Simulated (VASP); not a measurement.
Here is a VASP 6.6.1 calculation.

File INCAR:

```
SYSTEM = CmCrSi
  PREC = Accurate
  ENCUT = 600
  EDIFF = 1E-6
  ISMEAR = 0
  SIGMA = 0.05
  LREAL = .False.
  LASPH = .True.
  NELM = 150
  ALGO = Normal
  ISIF = 4
  LWAVE = .False.
  LCHARG = .False.
  ISPIN = 2
  MAGMOM = 7.43 -2.88 0
  LORBIT = 11
  LMAXMIX = 6
  GGA = PS
  IBRION = 2
  NSW = 60
  EDIFFG = -0.04
```

Contents of KPOINTS:

```
regular mesh
0
Gamma
  6 6 4
  0 0 0
```

Contents of POSCAR:

```
CmCrSi
1.0
    4.0750003386      0.0000000000      0.0000000000
   -2.0375001693      3.5290538136      0.0000000000
    0.0000000000      0.0000000000      4.3886001441
Cm Cr Si
1 1 1
Direct
    0.0000000000      0.0000000000      0.0000000000
    0.6666666667      0.3333333333      0.5000000000
    0.3333333333      0.6666666667      0.5000000000
```

Potentials or basis: VASP PAW PBE potentials, release 64 (Cm, Cr_pv, Si).

The run is started by

```sh
$ cat potpaw_PBE.64/Cm/POTCAR potpaw_PBE.64/Cr_pv/POTCAR potpaw_PBE.64/Si/POTCAR > POTCAR
$ mpirun -np 1 vasp_std > vasp.out
```

(1) Predict the net moment.

(2) What does it give for the site moments?

Results:

(1) -3.90 μB per cell.

(2) Cm -6.70; Cr +3.07; Si -0.05 μB.

Caveat: the magnetic or orbital state may not be the lowest.

The PBEsol cell relaxation behind this (3 atoms in its input) needed 11 min of wall time on one MPI rank of Intel Xeon 6975P-C (Granite Rapids). The host was shared with other jobs, which can slow a run.
